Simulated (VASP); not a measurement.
# WS2 in VASP: single point with PBEsol

Aim: the single point of WS2 with PBEsol.

Everything below comes from runs of VASP 6.6.1. Logs are shortened: lines on timing, memory, paths and dates and some standing lists are left out, and cuts for length are marked.

**1. The cell of the first run**

The cell holds a slab with vacuum, 3 atoms: a = 3.146 Å, b = 3.146 Å, c = 16.953 Å, α = 90.00°, β = 90.00°, γ = 120.00°.

**2. Single point, PBEsol (atoms moved at random)**

INCAR

```
PREC = Accurate
ENCUT = 520
EDIFF = 1E-6
ISMEAR = 0
SIGMA = 0.05
LREAL = F
LASPH = T
NELM = 60
ALGO = Normal
ISIF = 2
LWAVE = F
LCHARG = F
GGA = PS
NBANDS = 20
```

KPOINTS

```
regular mesh
0
Gamma
  12 12 2
```

POSCAR

```
WS2
1.0
    3.1457762248      0.0000000000      0.0000000000
   -1.5728881124      2.7243221253      0.0000000000
    0.0000000000      0.0000000000     16.9534210846
W S
1 2
Direct
    0.3564836062      0.7038346126     -0.0061066041
    0.6221822478      0.2450510806      0.9087800737
    0.6880008126      0.3844476402      0.0973265304
```

Potentials or basis: VASP PAW PBE potentials, release 64 (W_sv, S).

The run is started by

```sh
> cat potpaw_PBE.64/W_sv/POTCAR potpaw_PBE.64/S/POTCAR > POTCAR
> mpirun -np 1 vasp_std > vasp.out
```

OUTCAR:

```text
PREC = Accurate
   ENCUT = 520
   EDIFF = 1E-6
   ISMEAR = 0
   LREAL = F
   LASPH = T
   NELM = 60
   ISIF = 2
   GGA = PS

 ion  position               nearest neighbor table
   1  0.356  0.704  0.994-   2 2.06   2 2.46   2 2.48   3 2.49   3 2.53   3 2.55
   2  0.622  0.245  0.909-   1 2.06   1 2.46   1 2.48
   3  0.688  0.384  0.097-   1 2.49   1 2.53   1 2.55

  LATTYP: Found a hexagonal cell.
 ALAT       =     3.1457762248
 C/A-ratio  =     5.3892648024

  Lattice vectors:

 A1 = (   3.1457762248,   0.0000000000,   0.0000000000)
 A2 = (  -1.5728881124,   2.7243221253,   0.0000000000)
 A3 = (   0.0000000000,   0.0000000000,  16.9534210846)

Analysis of symmetry for initial positions (statically):
=====================================================================
 Subroutine PRICEL returns:
 Original cell was already a primitive cell.

 Routine SETGRP: Setting up the symmetry group for a
 hexagonal supercell.

 Subroutine GETGRP returns: Found  1 space group operations
 (whereof  1 operations were pure point group operations)
 out of a pool of 24 trial point group operations.

The static configuration has the point symmetry C_1 .

Analysis of symmetry for dynamics (positions and initial velocities):
=====================================================================
 Subroutine PRICEL returns:
 Original cell was already a primitive cell.

 Routine SETGRP: Setting up the symmetry group for a
 hexagonal supercell.

 Subroutine GETGRP returns: Found  1 space group operations
 (whereof  1 operations were pure point group operations)
 out of a pool of 24 trial point group operations.

The dynamic configuration has the point symmetry C_1 .

 Subroutine INISYM returns: Found  1 space group operations
 (whereof  1 operations are pure point group operations),
 and found     1 'primitive' translations

----------------------------------------------------------------------------------------

                                     Primitive cell

  volume of cell :     145.2926

  direct lattice vectors                    reciprocal lattice vectors
     3.145776225  0.000000000  0.000000000     0.317886566  0.183531894  0.000000000
    -1.572888112  2.724322125  0.000000000     0.000000000  0.367063788  0.000000000
     0.000000000  0.000000000 16.953421085     0.000000000  0.000000000  0.058985145

  length of vectors
     3.145776225  3.145776225 16.953421085     0.367063788  0.367063788  0.058985145

  position of ions in fractional coordinates (direct lattice)
     0.356483606  0.703834613  0.993893396
     0.622182248  0.245051081  0.908780074
     0.688000813  0.384447640  0.097326530

  ion indices of the primitive-cell ions
   primitive index   ion index
                 1           1
                 2           2
                 3           3

----------------------------------------------------------------------------------------

 KPOINTS: regular mesh

Automatic generation of k-mesh.
 Grid dimensions read from file:
 generate k-points for:   12   12    2

 Generating k-lattice:

  Cartesian coordinates                     Fractional coordinates (reciprocal lattice)
     0.026490547  0.015294325  0.000000000     0.083333333  0.000000000  0.000000000
     0.000000000  0.030588649  0.000000000     0.000000000  0.083333333  0.000000000
     0.000000000  0.000000000  0.029492572     0.000000000  0.000000000  0.500000000

  Length of vectors
     0.030588649  0.030588649  0.029492572

  Shift w.r.t. Gamma in fractional coordinates (k-lattice)
     0.000000000  0.000000000  0.000000000

 Subroutine IBZKPT returns following result:
 ===========================================

 Found    148 irreducible k-points:

 Following reciprocal coordinates:
            Coordinates               Weight
  0.000000  0.000000  0.000000      1.000000
  0.083333  0.000000  0.000000      2.000000
  0.000000  0.083333  0.000000      2.000000
 -0.083333  0.083333  0.000000      2.000000
  0.166667  0.000000  0.000000      2.000000
  0.000000  0.166667  0.000000      2.000000
[... 16 lines left out ...]
  0.166667  0.083333  0.000000      2.000000
 -0.083333  0.250000  0.000000      2.000000
 [... further k-points ...]
   k-points           NKPTS =    148   k-points in BZ     NKDIM =    148   number of bands    NBANDS=     20
   number of dos      NEDOS =    301   number of ions     NIONS =      3
   total plane-waves  NPLWV =  72576
   dimension x,y,z NGX =    24 NGY =   24 NGZ =  126
   dimension x,y,z NGXF=    48 NGYF=   48 NGZF=  252
   ions per type =               1   2
   NGX,Y,Z   is equivalent  to a cutoff of  12.68, 12.68, 12.36 a.u.
   NGXF,Y,Z  is equivalent  to a cutoff of  25.37, 25.37, 24.71 a.u.
 SYSTEM =  unknown system
   PREC   = accura    normal or accurate (medium, high low for compatibility)
   ISTART =      0    job   : 0-new  1-cont  2-samecut
   ICHARG =      2    charge: 1-file 2-atom 10-const
   ISPIN  =      1    spin polarized calculation?
   LNONCOLLINEAR =      F non collinear calculations
   LSORBIT =      F    spin-orbit coupling
   LASPH  =      T    aspherical Exc in radial PAW
   ENCUT  =  520.0 eV  38.22 Ry    6.18 a.u.   5.85  5.85 31.52*2*pi/ulx,y,z
   NELM   =     60;   NELMIN=  2; NELMDL= -5     # of ELM steps
   EDIFF  = 0.1E-05   stopping-criterion for ELM
   LREAL  =      F    real-space projection
   EDIFFG = 0.1E-04   stopping-criterion for IOM
   NSW    =      0    number of steps for IOM
   IBRION =     -1    ionic relax: 0-MD 1-quasi-New 2-CG
   NFREE  =      0    steps in history (QN), initial steepest desc. (CG)
   ISIF   =      2    stress and relaxation
   ISYM   =      2    0-nonsym 1-usesym 2-fastsym
   POTIM  = 0.5000    time-step for ionic-motion
   TEBEG  =    0.0;   TEEND  =   0.0 temperature during run
   PSTRESS=    0.0 pullay stress
   NELECT =      26.0000    total number of electrons
   NUPDOWN=      -1.0000    fix difference up-down
   EMIN   =  10.00;   EMAX   =-10.00  energy-range for DOS
   EFERMI =   0.00;   METHOD = LEGACY
   ISMEAR =     0;   SIGMA  =   0.05  broadening in eV -4-tet -1-fermi 0-gaus
   EFERMI_NEDOS =   21; number of points for ismear=-14 and -15
   IALGO  =     38    algorithm
   IMIX   =      4    mixing-type and parameters
     AMIX     =   0.40;   BMIX     =  1.00
     AMIX_MAG =   1.60;   BMIX_MAG =  1.00
  volume/ion in A,a.u.               =      48.43       326.83
  Fermi-wavevector in a.u.,A,eV,Ry     =   0.922539  1.743346 11.579622  0.851078
  Thomas-Fermi vector in A             =   2.048077
   LORBIT       =      0    0 simple, 1 ext, 2 COOP (PROOUT), +10 PAW based schemes
   GGA     = PS    functional components
   LHFCALC =     F    Hartree Fock is set to
   AEXX    =    0.0000 exact exchange contribution
   IVDW    =     0    specifies the selected vdW correction
   LEPSILON=     F    determine dielectric tensor
   LRPA    =     F    only Hartree local field effects (RPA)
 non-spin polarized calculation
 Gauss-broadening in eV      SIGMA  =   0.05
  energy-cutoff  :      520.00
  volume of cell :      145.29
 maximum number of plane-waves:      3942
   NGX = 11   NGY = 11   NGZ = 63

 number of electron      26.0000000 magnetization

 Free energy of the ion-electron system (eV)
  ---------------------------------------------------
  ext. energy  EPLUGINS =         0.00000000
  ---------------------------------------------------
  free energy    TOTEN  =       -23.88733085 eV

  energy without entropy =      -23.88733085  energy(sigma->0) =      -23.88733085

 E-fermi :  -0.5953     XC(G=0):  -4.6287

 val. band max:       -0.9251347265   @ k =   0.0000   0.0000   0.0000
 cond. band min:       0.4226028472   @ k =  -0.3333   0.1667   0.5000
 fundamental gap:      1.3477375737
 Fermi energy:        -0.5952566449

 k-point     1 :       0.0000    0.0000    0.0000
  band No.  band energies     occupation
      1     -75.0225      2.00000
      2     -39.4033      2.00000
      3     -39.1629      2.00000
      4     -39.0707      2.00000
      5     -15.9787      2.00000
      6     -14.2663      2.00000
[... 12 lines left out ...]
     19       4.4165      0.00000
     20       5.1046      0.00000

 k-point     2 :       0.0833    0.0000    0.0000
  band No.  band energies     occupation
      1     -75.0211      2.00000
      2     -39.4008      2.00000
      3     -39.1725      2.00000
      4     -39.0906      2.00000
      5     -15.8663      2.00000
      6     -14.2108      2.00000
[... 12 lines left out ...]
     19       4.5583      0.00000
     20       5.3713      0.00000

 k-point     3 :       0.0000    0.0833    0.0000
  band No.  band energies     occupation
      1     -75.0211      2.00000
      2     -39.4027      2.00000
      3     -39.1855      2.00000
      4     -39.0769      2.00000
      5     -15.8592      2.00000
      6     -14.2208      2.00000
[... 12 lines left out ...]
     19       4.5678      0.00000
     20       5.3009      0.00000

 k-point     4 :      -0.0833    0.0833    0.0000
  band No.  band energies     occupation
      1     -75.0211      2.00000
      2     -39.4009      2.00000
      3     -39.1739      2.00000
      4     -39.0893      2.00000
      5     -15.8648      2.00000
      6     -14.2126      2.00000
[... 12 lines left out ...]
     19       4.5594      0.00000
     20       5.3742      0.00000

 k-point     5 :       0.1667    0.0000    0.0000
  band No.  band energies     occupation
      1     -75.0175      2.00000
      2     -39.3961      2.00000
      3     -39.2074      2.00000
      4     -39.1340      2.00000
      5     -15.5484      2.00000
      6     -14.0501      2.00000
[... 12 lines left out ...]
     19       4.9694      0.00000
     20       5.8721      0.00000
[... 353 lines left out ...]
      6     -14.1254      2.00000
[... 12 lines left out ...]
     19       4.8640      0.00000
     20       5.7129      0.00000

 k-point    22 :      -0.1667    0.0833    0.0000
  band No.  band energies     occupation
      1     -75.0186      2.00000
      2     -39.3951      2.00000
      3     -39.1785      2.00000
      4     -39.1400      2.00000
      5     -15.6538      2.00000
      6     -14.0970      2.00000
[... 12 lines left out ...]
     19       4.8174      0.00000
     20       5.7594      0.00000

 k-point    23 :       0.1667    0.0833    0.0000
  band No.  band energies     occupation
      1     -75.0143      2.00000
      2     -39.4073      2.00000
      3     -39.2572      2.00000
      4     -39.1386      2.00000
      5     -15.2454      2.00000
      6     -13.9204      2.00000
[... 12 lines left out ...]
     19       5.3930      0.00000
     20       6.2632      0.00000

 k-point    24 :      -0.0833    0.2500    0.0000
  band No.  band energies     occupation
      1     -75.0141      2.00000
      2     -39.4226      2.00000
      3     -39.2685      2.00000
      4     -39.1156      2.00000
      5     -15.2200      2.00000
      6     -13.9564      2.00000
[... 12 lines left out ...]
     19       5.4111      0.00000
     20       6.2435      0.00000

 [... further k-points ...]
[... 5 lines left out ...]
  --------------------------------------------------------------------------------------
  -------------------------------------------------------------------------------------
  Total       -1.1976293      4.2208169      2.6116869     -0.1477555     -9.1674634      0.2253578
  in kB      -13.2065491     46.5439737     28.7997061     -1.6293357   -101.0918481      2.4850754
  external PRESSURE =      20.7123769 kB  Pullay stress =       0.0000000 kB

 VOLUME and BASIS-vectors are now :
 -----------------------------------------------------------------------------
  energy-cutoff  :      520.00
  volume of cell :      145.29
      direct lattice vectors                 reciprocal lattice vectors
     3.145776225  0.000000000  0.000000000     0.317886566  0.183531894  0.000000000
    -1.572888112  2.724322125  0.000000000     0.000000000  0.367063788  0.000000000
     0.000000000  0.000000000 16.953421085     0.000000000  0.000000000  0.058985145

 POSITION                                       TOTAL-FORCE (eV/Angst)
 -----------------------------------------------------------------------------------
      0.01436      1.91747     16.84989        -0.353278     -5.716232      7.144114
      1.57181      0.66760     15.40693         0.123287      6.003674     -4.744626
      1.55960      1.04736      1.65002         0.229991     -0.287443     -2.399488
 -----------------------------------------------------------------------------------
    total drift:                                0.000313     -0.000396      0.000003

  FREE ENERGIE OF THE ION-ELECTRON SYSTEM (eV)
  ---------------------------------------------------
  free  energy   TOTEN  =       -23.8873308523 eV

  energy  without entropy=      -23.8873308523  energy(sigma->0) =      -23.88733085
```

Run time: 6.9 min. Hardware: 1 thread of Intel Xeon 8481C, shared host; peak memory 0.53 GiB.

What came out:

- Free energy: -23.8873 eV
- Largest force: 9.156 eV/Å
- Band gap on the k mesh: 1.35 eV (least direct gap 1.60 eV)

Forces on the atoms (eV/Å):
```
W   -0.353 -5.716  7.144
S    0.123  6.004 -4.745
S    0.230 -0.287 -2.399
```

Levels at points of the mesh, in eV from the valence-band top:
| k point | band 10 | band 11 | band 12 | band 13 | band 14 | band 15 | band 16 | band 17 |
| --- | --- | --- | --- | --- | --- | --- | --- | --- |
| (0.00, 0.00, 0.00) | -2.70 | -1.69 | -0.78 | 0.00 | 1.83 | 2.09 | 3.27 | 3.34 |
| (0.50, 0.00, 0.00) | -3.79 | -2.45 | -1.29 | -0.34 | 2.47 | 2.84 | 3.54 | 4.60 |
| (0.00, 0.50, 0.00) | -3.41 | -2.81 | -1.52 | -1.08 | 2.57 | 2.98 | 3.72 | 4.41 |
| (0.50, 0.50, 0.00) | -3.71 | -2.52 | -1.34 | -0.31 | 2.46 | 2.81 | 3.52 | 4.67 |
| (0.00, 0.00, 0.50) | -2.70 | -1.69 | -0.78 | 0.00 | 1.83 | 2.09 | 3.27 | 3.34 |
| (0.50, 0.00, 0.50) | -3.79 | -2.45 | -1.29 | -0.34 | 2.47 | 2.84 | 3.54 | 4.60 |
| (0.00, 0.50, 0.50) | -3.41 | -2.81 | -1.52 | -1.08 | 2.57 | 2.98 | 3.72 | 4.41 |
| (0.50, 0.50, 0.50) | -3.71 | -2.52 | -1.34 | -0.31 | 2.46 | 2.81 | 3.52 | 4.67 |

Caveat: the cell differs from its parent crystal (atoms moved at random); there is no dipole correction, which matters where the two faces differ; the PAW data sets were made with another functional, which shifts forces and pressure a little; spin-orbit coupling is left out, which moves the levels of the heavy elements.
